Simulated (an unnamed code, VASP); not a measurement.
## AlN in VASP and in the unnamed code

```
CELL_PARAMETERS angstrom
3.27586 0.00000 0.00000
-1.63793 2.83698 0.00000
0.00000 0.00000 4.10069
ATOMIC_POSITIONS crystal
Al 0.33333 0.66667 0.75000
Al 0.66667 0.33333 0.25000
N 0.33333 0.66667 0.25000
N 0.66667 0.33333 0.75000
```

Alike in both runs: task single point; functional LDA; k mesh 9 × 9 × 6; occupations gaussian, width 0.05 eV; no spin polarisation.

```csv
,VASP,unnamed code
version,VASP 6.6.1,unnamed code
potentials or method,"VASP PAW LDA potentials, release 64 (Al, N), cutoff 520 eV","scalar-relativistic, plane waves, PAW"
valence electrons in the cell,16,16
```

|  | VASP | unnamed code | unnamed code less VASP |
| --- | --- | --- | --- |
| gap on the k mesh at the Fermi level (eV) | 3.63 | 3.62 | -0.009 |
| least direct gap on the mesh (eV) | 3.63 | 3.62 | -0.009 |
| pressure (GPa) | 0.6 | 0.0 | -0.66 |
| traceless stress, the component that is largest in VASP (GPa) | -0.15 | 0.00 | +0.152 |

LDA's correlation is that of Perdew and Zunger in VASP and of Perdew and Wang (1992) in the unnamed code.

Time and hardware:

- unnamed code: 0.65 s of wall time on 1 thread of an AMD EPYC 9R45 (Zen 5), started by `dft run input.yaml --threads 1 --pin off --max-ram 2048MiB --backend cpu --events-out ev --progress --plain --runs-dir out`.

Each run was timed once on a host shared with other jobs, which can slow it. A run may also have computed things that aren't shown. The unnamed code was a development build. These times show the scale of the cost.
